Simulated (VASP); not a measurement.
# Co (Fd-3m) in VASP: a series of runs, part 2 of 3

VASP 6.6.1.

## 3. Relaxation of cell and atoms, revPBE, collinear spin, ferromagnetic start

This run uses another cell than the first one, of 14.95 Å³/atom.

INCAR

```
PREC = Accurate
ENCUT = 600
EDIFF = 1E-6
ISMEAR = -1
SIGMA = 0.05
LREAL = F
LASPH = T
NELM = 150
ALGO = Normal
ISIF = 3
LWAVE = F
LCHARG = F
ISPIN = 2
MAGMOM = 1.7 1.7
LORBIT = 11
LMAXMIX = 4
GGA = RE
IBRION = 2
NSW = 80
EDIFFG = -0.01
```

KPOINTS

```
regular mesh
0
Gamma
  11 11 11
```

POSCAR

```
Co
1.0
    0.0000000000      2.4634331982      2.4634331982
    2.4634331982      0.0000000000      2.4634331982
    2.4634331982      2.4634331982      0.0000000000
Co
2
Direct
    0.1250000000      0.1250000000      0.1250000000
    0.8750000000      0.8750000000      0.8750000000
```

Potentials or basis: VASP PAW PBE potentials, release 64 (Co).

Started as:

```sh
> cat potpaw_PBE.64/Co/POTCAR > POTCAR
> mpirun -np 1 vasp_std > vasp.out
```

OUTCAR:

```text
PREC = Accurate
   ENCUT = 600
   EDIFF = 1E-6
   ISMEAR = -1
   LREAL = F
   LASPH = T
   NELM = 150
   ISIF = 3
   ISPIN = 2
   LORBIT = 11
   GGA = RE
   IBRION = 2
   NSW = 80
   EDIFFG = -0.01

 ion  position               nearest neighbor table
   1  0.125  0.125  0.125-   2 2.13   2 2.13   2 2.13   2 2.13
   2  0.875  0.875  0.875-   1 2.13   1 2.13   1 2.13   1 2.13

  LATTYP: Found a face centered cubic cell.
 ALAT       =     4.9268663964

  Lattice vectors:

 A1 = (   0.0000000000,   2.4634331982,   2.4634331982)
 A2 = (   2.4634331982,   0.0000000000,   2.4634331982)
 A3 = (   2.4634331982,   2.4634331982,   0.0000000000)

Analysis of symmetry for initial positions (statically):
=====================================================================
 Subroutine PRICEL returns:
 Original cell was already a primitive cell.

 Routine SETGRP: Setting up the symmetry group for a
 face centered cubic supercell.

 Subroutine GETGRP returns: Found 48 space group operations
 (whereof 12 operations were pure point group operations)
 out of a pool of 48 trial point group operations.

The static configuration has the point symmetry D_3d.
 The point group associated with its full space group is O_h .

Analysis of symmetry for dynamics (positions and initial velocities):
=====================================================================
 Subroutine PRICEL returns:
 Original cell was already a primitive cell.

 Routine SETGRP: Setting up the symmetry group for a
 face centered cubic supercell.

 Subroutine GETGRP returns: Found 48 space group operations
 (whereof 12 operations were pure point group operations)
 out of a pool of 48 trial point group operations.

The dynamic configuration has the point symmetry D_3d.
 The point group associated with its full space group is O_h .

Analysis of structural, dynamic, and magnetic symmetry:
=====================================================================
 Subroutine PRICEL returns:
 Original cell was already a primitive cell.

 Routine SETGRP: Setting up the symmetry group for a
 face centered cubic supercell.

 Subroutine GETGRP returns: Found 48 space group operations
 (whereof 12 operations were pure point group operations)
 out of a pool of 48 trial point group operations.

The overall configuration has the point symmetry D_3d.
 The point group associated with its full space group is O_h .

 Subroutine INISYM returns: Found 48 space group operations
 (whereof 12 operations are pure point group operations),
 and found     1 'primitive' translations

----------------------------------------------------------------------------------------

                                     Primitive cell

  volume of cell :      29.8987

  direct lattice vectors                    reciprocal lattice vectors
     0.000000000  2.463433198  2.463433198    -0.202968767  0.202968767  0.202968767
     2.463433198  0.000000000  2.463433198     0.202968767 -0.202968767  0.202968767
     2.463433198  2.463433198  0.000000000     0.202968767  0.202968767 -0.202968767

  length of vectors
[... 79 lines left out ...]
   LASPH  =      T    aspherical Exc in radial PAW
   ENCUT  =  600.0 eV  44.10 Ry    6.64 a.u.   6.96  6.96  6.96*2*pi/ulx,y,z
   NELM   =    150;   NELMIN=  2; NELMDL= -5     # of ELM steps
   EDIFF  = 0.1E-05   stopping-criterion for ELM
   LREAL  =      F    real-space projection
   EDIFFG = -.1E-01   stopping-criterion for IOM
   NSW    =     80    number of steps for IOM
   IBRION =      2    ionic relax: 0-MD 1-quasi-New 2-CG
   NFREE  =      1    steps in history (QN), initial steepest desc. (CG)
   ISIF   =      3    stress and relaxation
   ISYM   =      2    0-nonsym 1-usesym 2-fastsym
   POTIM  = 0.5000    time-step for ionic-motion
   TEBEG  =    0.0;   TEEND  =   0.0 temperature during run
   PSTRESS=    0.0 pullay stress
   NELECT =      18.0000    total number of electrons
   NUPDOWN=      -1.0000    fix difference up-down
   EMIN   =  10.00;   EMAX   =-10.00  energy-range for DOS
   EFERMI =   0.00;   METHOD = LEGACY
   ISMEAR =    -1;   SIGMA  =   0.05  broadening in eV -4-tet -1-fermi 0-gaus
   EFERMI_NEDOS =   21; number of points for ismear=-14 and -15
   IALGO  =     38    algorithm
   IMIX   =      4    mixing-type and parameters
     AMIX     =   0.40;   BMIX     =  1.00
     AMIX_MAG =   1.60;   BMIX_MAG =  1.00
  volume/ion in A,a.u.               =      14.95       100.88
  Fermi-wavevector in a.u.,A,eV,Ry     =   1.382340  2.612244 25.998882  1.910864
  Thomas-Fermi vector in A             =   2.507040
   LORBIT       =     11    0 simple, 1 ext, 2 COOP (PROOUT), +10 PAW based schemes
   GGA     = RE    functional components
   LHFCALC =     F    Hartree Fock is set to
   AEXX    =    0.0000 exact exchange contribution
   IVDW    =     0    specifies the selected vdW correction
   LEPSILON=     F    determine dielectric tensor
   LRPA    =     F    only Hartree local field effects (RPA)
 conjugate gradient relaxation of ions
 spin polarized calculation
  energy-cutoff  :      600.00
  volume of cell :       29.90
 maximum number of plane-waves:      1010
   NGX = 13   NGY = 13   NGZ = 13

--------------------------------------- Ionic step        1  -------------------------------------------

 number of electron      17.9999993 magnetization       1.7852371

 Free energy of the ion-electron system (eV)
  ---------------------------------------------------
  ext. energy  EPLUGINS =         0.00000000
  ---------------------------------------------------
  free energy    TOTEN  =       -10.61600656 eV

  energy without entropy =      -10.57204938  energy(sigma->0) =      -10.59402797

------------------------ aborting loop because EDIFF is reached ----------------------------------------

  FORCE on cell =-STRESS in cart. coord.  units (eV):
  Direction    XX          YY          ZZ          XY          YZ          ZX
  --------------------------------------------------------------------------------------
  -------------------------------------------------------------------------------------
  Total        0.9099347      0.9099347      0.9099347     -0.0000000      0.0000000     -0.0000000
  in kB       48.7605318     48.7605318     48.7605318     -0.0000000      0.0000000     -0.0000000
  external PRESSURE =      48.7605318 kB  Pullay stress =       0.0000000 kB
[... 59 lines left out ...]
--------------------------------------- Ionic step        3  -------------------------------------------

 number of electron      17.9999988 magnetization       3.5881567

 E-fermi :   4.0048     XC(G=0):  -9.9727

 val. band max:        4.0043705554   @ k =  -0.3636   0.3636   0.1818
 cond. band min:       4.0128524412   @ k =  -0.0909   0.0909   0.0000
 fundamental gap:      0.0084818858
 Fermi energy:         4.0047861849

 spin component 1

 k-point     1 :       0.0000    0.0000    0.0000
  band No.  band energies     occupation
      1      -1.7621      1.00000
      2       0.9150      1.00000
      3       0.9150      1.00000
      4       1.0647      1.00000
      5       1.0647      1.00000
      6       1.0647      1.00000
      7       2.3222      1.00000
      8       2.3222      1.00000
      9       2.3222      1.00000
     10       2.9950      1.00000
     11       2.9950      1.00000
     12      14.6187      0.00000
[... 924 lines left out ...]
--------------------------------------- Ionic step        5  -------------------------------------------

 number of electron      17.9999989 magnetization       3.4660477

 Free energy of the ion-electron system (eV)
  ---------------------------------------------------
  ext. energy  EPLUGINS =         0.00000000
  ---------------------------------------------------
  free energy    TOTEN  =       -10.78424704 eV

  energy without entropy =      -10.76693324  energy(sigma->0) =      -10.77559014

 E-fermi :   5.2265     XC(G=0): -10.6636

 val. band max:        5.2012460709   @ k =  -0.0909   0.0909   0.0000
 cond. band min:       5.2487166556   @ k =  -0.4545   0.3636   0.0909
 fundamental gap:      0.0474705847
 Fermi energy:         5.2265354346

 spin component 1

 k-point     1 :       0.0000    0.0000    0.0000
  band No.  band energies     occupation
      1      -1.1124      1.00000
      2       1.8820      1.00000
      3       1.8820      1.00000
      4       2.0904      1.00000
      5       2.0904      1.00000
      6       2.0904      1.00000
      7       3.5999      1.00000
      8       3.5999      1.00000
      9       3.5999      1.00000
     10       4.4926      1.00000
     11       4.4926      1.00000
     12      17.2144      0.00000
[... 882 lines left out ...]
  FREE ENERGIE OF THE ION-ELECTRON SYSTEM (eV)
  ---------------------------------------------------
  free  energy   TOTEN  =       -10.7842470399 eV

  energy  without entropy=      -10.7669332425  energy(sigma->0) =      -10.77559014

 reached required accuracy - stopping structural energy minimisation

 total charge

# of ion       s       p       d       tot
------------------------------------------
    1        0.527   0.337   7.302   8.166
    2        0.527   0.337   7.302   8.166
--------------------------------------------------
tot          1.053   0.674  14.605  16.332

 magnetization (x)

# of ion       s       p       d       tot
------------------------------------------
    1       -0.030  -0.017   1.781   1.734
    2       -0.030  -0.017   1.781   1.734
--------------------------------------------------
tot         -0.061  -0.033   3.562   3.468
```

CONTCAR:

```text
Co
   1.00000000000000
     0.0000000000000000    2.5558515833171924    2.5558515833171924
     2.5558515833171924    0.0000000000000000    2.5558515833171924
     2.5558515833171924    2.5558515833171924   -0.0000000000000000
  Co
     2
Direct
     0.1250000000000000    0.1250000000000000    0.1250000000000000
     0.8750000000000000    0.8750000000000000    0.8750000000000000

  0.00000000E+00  0.00000000E+00  0.00000000E+00
  0.00000000E+00  0.00000000E+00  0.00000000E+00
```

Run time: 2.2 min. Hardware: 1 thread of Intel Xeon 8481C, shared host; peak memory 0.21 GiB.

Results:

| Quantity | Value |
| --- | --- |
| Free energy | -10.7842 eV |
| Relaxed volume | 16.70 Å³/atom |
| Relaxed cell | a = 3.615 Å, b = 3.615 Å, c = 3.615 Å, α = 60.00°, β = 60.00°, γ = 60.00° |
| Space group after relaxing (to 0.1 Å) | Fd-3m (No. 227) |
| Energy gained by relaxing | 84.1 meV/atom |
| Ionic steps | 5 |
| Pressure after relaxing | 0.0 GPa |
| Net moment | 3.47 μB per cell |
| Site moments | Co +1.73 μB |
| Valence electrons inside the program's atomic spheres | Co 8.17 |

Step by step:
| step | energy change (eV) | largest force (eV/Å) | pressure (GPa) | volume (Å³) |
| --- | --- | --- | --- | --- |
| 1 | 0.0000 | 0.0000 | 4.88 | 29.90 |
| 2 | -0.1484 | 0.0000 | 4.46 | 31.91 |
| 3 | 0.0017 | 0.0000 | -9.39 | 38.49 |
| 4 | -0.1675 | 0.0000 | -0.83 | 33.69 |
| 5 | -0.1682 | 0.0000 | 0.02 | 33.39 |

Final structure:
```
Co
1.0
     0.00000    2.55585    2.55585
     2.55585    0.00000    2.55585
     2.55585    2.55585    0.00000
Co
2
Direct
  0.12500 0.12500 0.12500
  0.87500 0.87500 0.87500
```

Caveat: the PAW data sets were made with another functional, which shifts forces and pressure a little.

(Continued in part 3 of 3.)
